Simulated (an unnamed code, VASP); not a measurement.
**In3Sb in VASP and in the unnamed code**

File INCAR:

```
  ALGO = Fast
  EDIFF = 1E-7
  ENCUT = 520
  GGA = PS
  ISIF = 2
  ISMEAR = -1
  LASPH = T
  LCHARG = F
  LREAL = F
  LWAVE = F
  NBANDS = 30
  NELM = 60
  PREC = Accurate
  SIGMA = 0.05
```

The input KPOINTS:

```
k-points
0
Gamma
  6 6 6
```

Contents of POSCAR:

```
In3Sb
1.0
    4.8369620000      0.0000000000      0.0000000000
    0.0000000000      4.8369620000      0.0000000000
    0.0000000000      0.0000000000      4.8369620000
Sb In
1 3
Direct
    0.0013580000      0.0052660000      0.0117560000
    0.0017840000      0.4943740000      0.5075110000
    0.5051020000      0.0118670000      0.4989590000
    0.5060830000      0.5022790000      0.0018730000
```

File input.yaml:

```yaml
crystal:
  lattice:
    - [4.836962, 0.0, 0.0]
    - [0.0, 4.836962, 0.0]
    - [0.0, 0.0, 4.836962]
  atoms:
    - { symbol: Sb, position: [0.001358, 0.005266, 0.011756] }
    - { symbol: In, position: [0.001784, 0.494374, 0.507511] }
    - { symbol: In, position: [0.505102, 0.011867, 0.498959] }
    - { symbol: In, position: [0.506083, 0.502279, 0.001873] }
kpoints:
  mp_grid: { grid: [6, 6, 6] }
scf:
  occupations: { method: fermi_dirac, width: 0.05 }
hamiltonian:
  xc: pbesol
  pseudopotentials: { kind: all_electron, lapw: { basis_error: 0.001 } }
output:
  forces: true
  stress: true
  eigenvalues: true
  populations: true
```

Change from the starting cell: atoms moved at random, drawn with an rms of 0.05 Å.

Alike in both runs: task single point; functional PBEsol; k mesh 6 × 6 × 6; occupations fermi-dirac, width 0.05 eV; no spin polarisation.

|  | VASP | unnamed code |
| --- | --- | --- |
| version | VASP 6.6.1 | unnamed code |
| potentials or method | VASP PAW PBE potentials, release 64 (Sb, In_d), cutoff 520 eV | all-electron LAPW, scalar-relativistic |

VASP gave:

```
gap on the k mesh at the Fermi level (eV) : none
pressure (GPa)                            : -2.6
rms of the force components (eV/Å)        : 0.048
```

What did the unnamed code give for the same quantities?

gap on the k mesh at the Fermi level (eV): none; pressure (GPa): -2.5; rms of the force components (eV/Å): 0.048.

VASP's potentials were made for PBE, not for PBEsol. Atom by atom the forces differ by 0.000 eV/Å (rms over components). A gap of «none» marks a metal or a gap that the smearing closes. The unnamed code ran all-electron here, and VASP with PAW potentials.

Neither program's run includes spin-orbit coupling.

How long it took:

|  | VASP | unnamed code |
| --- | --- | --- |
| wall time | not given | 107 s |
| run on | 1 core | 2 threads |
| processor | Intel Xeon 8259CL | Arm Neoverse V1 |
| launch command | `mpirun -np 1 vasp_std > vasp.out` | `dft run input.yaml --threads 2 --pin off --max-ram 8192MiB --backend cpu --events-out ev --progress --plain --runs-dir out` |

Each run was timed once on a host shared with other jobs, which can slow it. A run may also have computed things that aren't shown. The unnamed code was a development build.
